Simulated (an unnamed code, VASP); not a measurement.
## TiH in VASP and in the unnamed code

File POSCAR:

```
TiH
1.0
    0.0000000000      2.0896972200      2.0896972200
    2.0896972200      0.0000000000      2.0896972200
    2.0896972200      2.0896972200      0.0000000000
Ti H
1 1
Direct
    0.0000000000      0.0000000000      0.0000000000
    0.5000000000      0.5000000000      0.5000000000
```

File INCAR.step1:

```
SYSTEM = TiH
  PREC = Accurate
  ENCUT = 600
  ISMEAR = 0
  SIGMA = 0.1
  LREAL = .FALSE.
  LASPH = .TRUE.
  NELM = 100
  GGA = PE
  ALGO = Normal
  EDIFF = 1E-4
  LWAVE = .TRUE.
  LCHARG = .FALSE.
```

File INCAR.step2:

```
SYSTEM = TiH
  PREC = Accurate
  ENCUT = 600
  EDIFF = 1E-6
  ISMEAR = 0
  SIGMA = 0.1
  LREAL = .FALSE.
  LASPH = .TRUE.
  NELM = 100
  ALGO = Normal
  ISIF = 3
  LWAVE = .FALSE.
  LCHARG = .FALSE.
  METAGGA = R2SCAN
  LMIXTAU = .TRUE.
  IBRION = 2
  NSW = 100
  EDIFFG = -0.005
  ISTART = 1
```

Contents of KPOINTS:

```
Automatic mesh
0
G
  18 18 18
  0 0 0
```

Input for the unnamed code:

```yaml
crystal:
  lattice:
    - [0.0, 2.08969722, 2.08969722]
    - [2.08969722, 0.0, 2.08969722]
    - [2.08969722, 2.08969722, 0.0]
  atoms:
    - { symbol: Ti, position: [0.0, 0.0, 0.0] }
    - { symbol: H, position: [0.5, 0.5, 0.5] }
basis:
  ecutwfc: 500
kpoints:
  mp_grid: { grid: [18, 18, 18] }
hamiltonian:
  xc: r2scan
scf:
  occupations: { method: gaussian, width: 0.1 }
output:
  forces: true
  stress: true
  eigenvalues: true
relax:
  adjacent_minimum: "off"
  f_tol: 0.005
  max_steps: 80
  cell: { stress_tol: 0.05 }
```

Alike in both runs: task relaxation of cell and atoms; functional r2SCAN; k mesh 18 × 18 × 18; occupations gaussian, width 0.1 eV; no spin polarisation.

|  | VASP | unnamed code |
| --- | --- | --- |
| version | VASP 6.6.1 | unnamed code |
| potentials or method | VASP PAW PBE potentials, release 64 (Ti_sv, H) | scalar-relativistic, plane waves, PAW |
| plane-wave cutoff (eV) | 600 | 500 |
| valence electrons in the cell | 13 | 13 |

```tsv
	VASP	unnamed code	unnamed code less VASP
gap on the k mesh at the Fermi level, each at its own relaxed structure (eV)	none	none	-
relaxed volume (Å³/atom)	9.13	9.09	-0.041
relaxed length of the cell vector where the two differ most in proportion (Å)	2.956	2.951	-0.0045
```

VASP's potentials were made for PBE, not for r2SCAN. A gap of «none» marks a metal or a gap that the smearing closes.
